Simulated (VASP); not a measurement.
# SnSe (Fm-3m) in VASP: single point with LDA

Aim: the single point of SnSe with LDA.

Everything below comes from runs of VASP 6.6.1. Logs are shortened: lines on timing, memory, paths and dates and some standing lists are left out, and cuts for length are marked.

## (1) The cell of the first run

The structure is cubic, space group Fm-3m (No. 225). The conventional cell has a = 6.020 Å, b = 6.020 Å, c = 6.020 Å, α = 90.00°, β = 90.00°, γ = 90.00°. Sn (site symmetry m-3m) has 6 Se at 3.01 Å within 4.0 Å. Within 4.0 Å of Se (site symmetry m-3m) lie 6 Sn at 3.01 Å.

## (2) Single point, LDA

INCAR reads:

```
SYSTEM = SnSe
PREC = Accurate
ENCUT = 500
EDIFF = 1E-6
ISMEAR = 0
SIGMA = 0.05
LREAL = .FALSE.
LASPH = .TRUE.
NELM = 120
ALGO = Normal
ISIF = 2
LWAVE = .FALSE.
LCHARG = .FALSE.
NBANDS = 17
GGA_COMPAT = .FALSE.
```

KPOINTS reads:

```
Automatic mesh
0
G
  12 12 12
  0 0 0
```

POSCAR reads:

```
SnSe
1.0
    0.0000000000      3.0100000000      3.0100000000
    3.0100000000      0.0000000000      3.0100000000
    3.0100000000      3.0100000000      0.0000000000
Sn Se
1 1
Direct
    0.0000000000      0.0000000000      0.0000000000
    0.5000000000      0.5000000000      0.5000000000
```

Potentials or basis: VASP PAW LDA potentials, release 64 (Sn_d, Se).

Command:

```bash
> cat potpaw_LDA.64/Sn_d/POTCAR potpaw_LDA.64/Se/POTCAR > POTCAR
> mpirun -np 1 vasp_std > vasp.out
```

OUTCAR:

```text
SYSTEM = SnSe
   PREC = Accurate
   ENCUT = 500
   EDIFF = 1E-6
   ISMEAR = 0
   LREAL = .FALSE.
   LASPH = .TRUE.
   NELM = 120
   ISIF = 2

 ion  position               nearest neighbor table
   1  0.000  0.000  0.000-   2 3.01   2 3.01   2 3.01   2 3.01   2 3.01   2 3.01
   2  0.500  0.500  0.500-   1 3.01   1 3.01   1 3.01   1 3.01   1 3.01   1 3.01

  LATTYP: Found a face centered cubic cell.
 ALAT       =     6.0200000000

  Lattice vectors:

 A1 = (   0.0000000000,   3.0100000000,   3.0100000000)
 A2 = (   3.0100000000,   0.0000000000,   3.0100000000)
 A3 = (   3.0100000000,   3.0100000000,   0.0000000000)

Analysis of symmetry for initial positions (statically):
=====================================================================
 Subroutine PRICEL returns:
 Original cell was already a primitive cell.

 Routine SETGRP: Setting up the symmetry group for a
 face centered cubic supercell.

 Subroutine GETGRP returns: Found 48 space group operations
 (whereof 48 operations were pure point group operations)
 out of a pool of 48 trial point group operations.

The static configuration has the point symmetry O_h .

Analysis of symmetry for dynamics (positions and initial velocities):
=====================================================================
 Subroutine PRICEL returns:
 Original cell was already a primitive cell.

 Routine SETGRP: Setting up the symmetry group for a
 face centered cubic supercell.

 Subroutine GETGRP returns: Found 48 space group operations
 (whereof 48 operations were pure point group operations)
 out of a pool of 48 trial point group operations.

The dynamic configuration has the point symmetry O_h .

 Subroutine INISYM returns: Found 48 space group operations
 (whereof 48 operations are pure point group operations),
 and found     1 'primitive' translations

----------------------------------------------------------------------------------------

                                     Primitive cell

  volume of cell :      54.5418

  direct lattice vectors                    reciprocal lattice vectors
     0.000000000  3.010000000  3.010000000    -0.166112957  0.166112957  0.166112957
     3.010000000  0.000000000  3.010000000     0.166112957 -0.166112957  0.166112957
     3.010000000  3.010000000  0.000000000     0.166112957  0.166112957 -0.166112957

  length of vectors
     4.256782823  4.256782823  4.256782823     0.287716081  0.287716081  0.287716081

  position of ions in fractional coordinates (direct lattice)
     0.000000000  0.000000000  0.000000000
     0.500000000  0.500000000  0.500000000

  ion indices of the primitive-cell ions
   primitive index   ion index
                 1           1
                 2           2

----------------------------------------------------------------------------------------

 KPOINTS: Automatic mesh

Automatic generation of k-mesh.
 Grid dimensions read from file:
 generate k-points for:   12   12   12

 Generating k-lattice:

  Cartesian coordinates                     Fractional coordinates (reciprocal lattice)
    -0.013842746  0.013842746  0.013842746     0.083333333  0.000000000  0.000000000
     0.013842746 -0.013842746  0.013842746     0.000000000  0.083333333  0.000000000
     0.013842746  0.013842746 -0.013842746     0.000000000  0.000000000  0.083333333

  Length of vectors
     0.023976340  0.023976340  0.023976340

  Shift w.r.t. Gamma in fractional coordinates (k-lattice)
     0.000000000  0.000000000  0.000000000

 Subroutine IBZKPT returns following result:
 ===========================================

 Found     72 irreducible k-points:

 Following reciprocal coordinates:
            Coordinates               Weight
  0.000000  0.000000  0.000000      1.000000
  0.083333  0.000000  0.000000      8.000000
  0.166667  0.000000  0.000000      8.000000
  0.250000  0.000000  0.000000      8.000000
  0.333333  0.000000  0.000000      8.000000
  0.416667  0.000000  0.000000      8.000000
[... 16 lines left out ...]
  0.500000  0.166667  0.000000     24.000000
 -0.416667  0.166667  0.000000     24.000000
 [... further k-points ...]
   k-points           NKPTS =     72   k-points in BZ     NKDIM =     72   number of bands    NBANDS=     17
   number of dos      NEDOS =    301   number of ions     NIONS =      2
   total plane-waves  NPLWV =  32768
   dimension x,y,z NGX =    32 NGY =   32 NGZ =   32
   dimension x,y,z NGXF=    64 NGYF=   64 NGZF=   64
   ions per type =               1   1
   NGX,Y,Z   is equivalent  to a cutoff of  12.50, 12.50, 12.50 a.u.
   NGXF,Y,Z  is equivalent  to a cutoff of  24.99, 24.99, 24.99 a.u.
 SYSTEM =  SnSe
   PREC   = accura    normal or accurate (medium, high low for compatibility)
   ISTART =      0    job   : 0-new  1-cont  2-samecut
   ICHARG =      2    charge: 1-file 2-atom 10-const
   ISPIN  =      1    spin polarized calculation?
   LNONCOLLINEAR =      F non collinear calculations
   LSORBIT =      F    spin-orbit coupling
   LASPH  =      T    aspherical Exc in radial PAW
   ENCUT  =  500.0 eV  36.75 Ry    6.06 a.u.   7.76  7.76  7.76*2*pi/ulx,y,z
   NELM   =    120;   NELMIN=  2; NELMDL= -5     # of ELM steps
   EDIFF  = 0.1E-05   stopping-criterion for ELM
   LREAL  =      F    real-space projection
   EDIFFG = 0.1E-04   stopping-criterion for IOM
   NSW    =      0    number of steps for IOM
   IBRION =     -1    ionic relax: 0-MD 1-quasi-New 2-CG
   NFREE  =      0    steps in history (QN), initial steepest desc. (CG)
   ISIF   =      2    stress and relaxation
   ISYM   =      2    0-nonsym 1-usesym 2-fastsym
   POTIM  = 0.5000    time-step for ionic-motion
   TEBEG  =    0.0;   TEEND  =   0.0 temperature during run
   PSTRESS=    0.0 pullay stress
   NELECT =      20.0000    total number of electrons
   NUPDOWN=      -1.0000    fix difference up-down
   EMIN   =  10.00;   EMAX   =-10.00  energy-range for DOS
   EFERMI =   0.00;   METHOD = LEGACY
   ISMEAR =     0;   SIGMA  =   0.05  broadening in eV -4-tet -1-fermi 0-gaus
   EFERMI_NEDOS =   21; number of points for ismear=-14 and -15
   IALGO  =     38    algorithm
   IMIX   =      4    mixing-type and parameters
     AMIX     =   0.40;   BMIX     =  1.00
     AMIX_MAG =   1.60;   BMIX_MAG =  1.00
  volume/ion in A,a.u.               =      27.27       184.03
  Fermi-wavevector in a.u.,A,eV,Ry     =   1.171768  2.214321 18.681350  1.373040
  Thomas-Fermi vector in A             =   2.308207
   LORBIT       =      0    0 simple, 1 ext, 2 COOP (PROOUT), +10 PAW based schemes
   GGA     = CA    functional components
   LHFCALC =     F    Hartree Fock is set to
   AEXX    =    0.0000 exact exchange contribution
   IVDW    =     0    specifies the selected vdW correction
   LEPSILON=     F    determine dielectric tensor
   LRPA    =     F    only Hartree local field effects (RPA)
 non-spin polarized calculation
 Gauss-broadening in eV      SIGMA  =   0.05
  energy-cutoff  :      500.00
  volume of cell :       54.54
 maximum number of plane-waves:      1411
   NGX = 15   NGY = 15   NGZ = 15

 number of electron      20.0000006 magnetization

 Free energy of the ion-electron system (eV)
  ---------------------------------------------------
  ext. energy  EPLUGINS =         0.00000000
  ---------------------------------------------------
  free energy    TOTEN  =        -9.46623466 eV

  energy without entropy =       -9.46623466  energy(sigma->0) =       -9.46623466

 E-fermi :   5.5299     XC(G=0):  -9.8807

 val. band max:        5.3286684399   @ k =  -0.4167   0.0833   0.0000
 cond. band min:       5.7305002135   @ k =  -0.4167   0.0833   0.0000
 fundamental gap:      0.4018317736
 Fermi energy:         5.5299371453

 k-point     1 :       0.0000    0.0000    0.0000
  band No.  band energies     occupation
      1     -16.0699      2.00000
      2     -16.0699      2.00000
      3     -16.0681      2.00000
      4     -16.0681      2.00000
      5     -16.0681      2.00000
      6      -8.4387      2.00000
[... 9 lines left out ...]
     16      11.2892      0.00000
     17      13.5824      0.00000

 k-point     2 :       0.0833    0.0000    0.0000
  band No.  band energies     occupation
      1     -16.0703      2.00000
      2     -16.0703      2.00000
      3     -16.0679      2.00000
      4     -16.0674      2.00000
      5     -16.0674      2.00000
      6      -8.3893      2.00000
[... 9 lines left out ...]
     16      11.4615      0.00000
     17      14.1121      0.00000

 k-point     3 :       0.1667    0.0000    0.0000
  band No.  band energies     occupation
      1     -16.0716      2.00000
      2     -16.0716      2.00000
      3     -16.0674      2.00000
      4     -16.0650      2.00000
      5     -16.0650      2.00000
      6      -8.2472      2.00000
[... 9 lines left out ...]
     16      11.9147      0.00000
     17      15.2670      0.00000

 k-point     4 :       0.2500    0.0000    0.0000
  band No.  band energies     occupation
      1     -16.0736      2.00000
      2     -16.0736      2.00000
      3     -16.0668      2.00000
      4     -16.0617      2.00000
      5     -16.0617      2.00000
      6      -8.0331      2.00000
[... 9 lines left out ...]
     16      12.6155      0.00000
     17      16.7567      0.00000

 k-point     5 :       0.3333    0.0000    0.0000
  band No.  band energies     occupation
      1     -16.0757      2.00000
      2     -16.0757      2.00000
      3     -16.0662      2.00000
      4     -16.0584      2.00000
      5     -16.0584      2.00000
      6      -7.7884      2.00000
[... 9 lines left out ...]
     16      13.5472      0.00000
     17      17.1527      0.00000

 k-point     6 :       0.4167    0.0000    0.0000
  band No.  band energies     occupation
      1     -16.0771      2.00000
      2     -16.0771      2.00000
      3     -16.0658      2.00000
      4     -16.0560      2.00000
      5     -16.0560      2.00000
      6      -7.5822      2.00000
[... 9 lines left out ...]
     16      14.6745      0.00000
     17      16.2040      0.00000

 k-point     7 :       0.5000    0.0000    0.0000
  band No.  band energies     occupation
      1     -16.0777      2.00000
      2     -16.0777      2.00000
      3     -16.0656      2.00000
      4     -16.0551      2.00000
      5     -16.0551      2.00000
      6      -7.4991      2.00000
[... 9 lines left out ...]
     16      15.6491      0.00000
     17      15.6491      0.00000

 k-point     8 :       0.0833    0.0833    0.0000
  band No.  band energies     occupation
      1     -16.0712      2.00000
      2     -16.0693      2.00000
      3     -16.0685      2.00000
      4     -16.0669      2.00000
      5     -16.0669      2.00000
      6      -8.3728      2.00000
[... 9 lines left out ...]
     16      11.7836      0.00000
     17      13.7184      0.00000
[... 203 lines left out ...]
      1     -16.0752      2.00000
      2     -16.0698      2.00000
      3     -16.0679      2.00000
      4     -16.0637      2.00000
      5     -16.0637      2.00000
      6      -8.1833      2.00000
[... 9 lines left out ...]
     16      12.9610      0.00000
     17      13.9864      0.00000

 k-point    20 :       0.2500    0.1667    0.0000
  band No.  band energies     occupation
      1     -16.0779      2.00000
      2     -16.0700      2.00000
      3     -16.0681      2.00000
      4     -16.0616      2.00000
      5     -16.0608      2.00000
      6      -8.0239      2.00000
[... 9 lines left out ...]
     16      13.6346      0.00000
     17      14.7011      0.00000

 k-point    21 :       0.3333    0.1667    0.0000
  band No.  band energies     occupation
      1     -16.0804      2.00000
      2     -16.0697      2.00000
      3     -16.0690      2.00000
      4     -16.0596      2.00000
      5     -16.0574      2.00000
      6      -7.8106      2.00000
[... 9 lines left out ...]
     16      14.4584      0.00000
     17      16.0262      0.00000

 k-point    22 :       0.4167    0.1667    0.0000
  band No.  band energies     occupation
      1     -16.0819      2.00000
      2     -16.0716      2.00000
      3     -16.0671      2.00000
      4     -16.0583      2.00000
      5     -16.0551      2.00000
      6      -7.5920      2.00000
[... 9 lines left out ...]
     16      15.5031      0.00000
     17      16.3568      0.00000

 k-point    23 :       0.5000    0.1667    0.0000
  band No.  band energies     occupation
      1     -16.0821      2.00000
      2     -16.0734      2.00000
      3     -16.0650      2.00000
      4     -16.0577      2.00000
      5     -16.0543      2.00000
      6      -7.4380      2.00000
[... 9 lines left out ...]
     16      15.8172      0.00000
     17      16.1509      0.00000

 k-point    24 :      -0.4167    0.1667    0.0000
  band No.  band energies     occupation
      1     -16.0810      2.00000
      2     -16.0746      2.00000
      3     -16.0638      2.00000
      4     -16.0575      2.00000
      5     -16.0553      2.00000
      6      -7.4147      2.00000
[... 9 lines left out ...]
     16      14.5870      0.00000
     17      16.9045      0.00000

 [... further k-points ...]

------------------------ aborting loop because EDIFF is reached ----------------------------------------

  FORCE on cell =-STRESS in cart. coord.  units (eV):
  Direction    XX          YY          ZZ          XY          YZ          ZX
  --------------------------------------------------------------------------------------
  -------------------------------------------------------------------------------------
  Total       -1.0615225     -1.0615225     -1.0615225      0.0000000      0.0000000      0.0000000
  in kB      -31.1824539    -31.1824539    -31.1824539      0.0000000      0.0000000      0.0000000
  external PRESSURE =     -31.1824539 kB  Pullay stress =       0.0000000 kB

 VOLUME and BASIS-vectors are now :
 -----------------------------------------------------------------------------
  energy-cutoff  :      500.00
  volume of cell :       54.54
      direct lattice vectors                 reciprocal lattice vectors
     0.000000000  3.010000000  3.010000000    -0.166112957  0.166112957  0.166112957
     3.010000000  0.000000000  3.010000000     0.166112957 -0.166112957  0.166112957
     3.010000000  3.010000000  0.000000000     0.166112957  0.166112957 -0.166112957

 POSITION                                       TOTAL-FORCE (eV/Angst)
 -----------------------------------------------------------------------------------
      0.00000      0.00000      0.00000        -0.000000      0.000000     -0.000000
      3.01000      3.01000      3.01000         0.000000     -0.000000      0.000000
 -----------------------------------------------------------------------------------
    total drift:                                0.000000     -0.000000     -0.000000

  FREE ENERGIE OF THE ION-ELECTRON SYSTEM (eV)
  ---------------------------------------------------
  free  energy   TOTEN  =        -9.4662346645 eV

  energy  without entropy=       -9.4662346644  energy(sigma->0) =       -9.46623466
```

Wall time 37 s (1 thread of Intel Xeon 8481C, shared host); peak memory 0.2 GiB.

What came out:

- Free energy: -9.4662 eV
- Pressure: -3.1 GPa
- Band gap on the k mesh: 0.40 eV

Levels at points of the mesh, in eV from the valence-band top:
```csv
k point,band 6,band 7,band 8,band 9,band 10,band 11,band 12,band 13,band 14,band 15
"(0.00, 0.00, 0.00)",-13.77,-5.09,-2.06,-2.06,-2.06,4.32,4.32,4.32,5.96,5.96
"(0.50, 0.00, 0.00)",-12.83,-8.01,-1.81,-1.81,0.00,0.63,1.28,1.28,8.25,10.14
"(0.50, 0.50, 0.00)",-12.55,-6.01,-5.37,-3.52,-3.52,3.08,5.35,5.35,5.98,10.62
```

Caveat: the cell stands under tension; semilocal functionals underestimate gaps, and a narrow one can read as zero; spin-orbit coupling is left out, which moves the levels of the heavy elements.
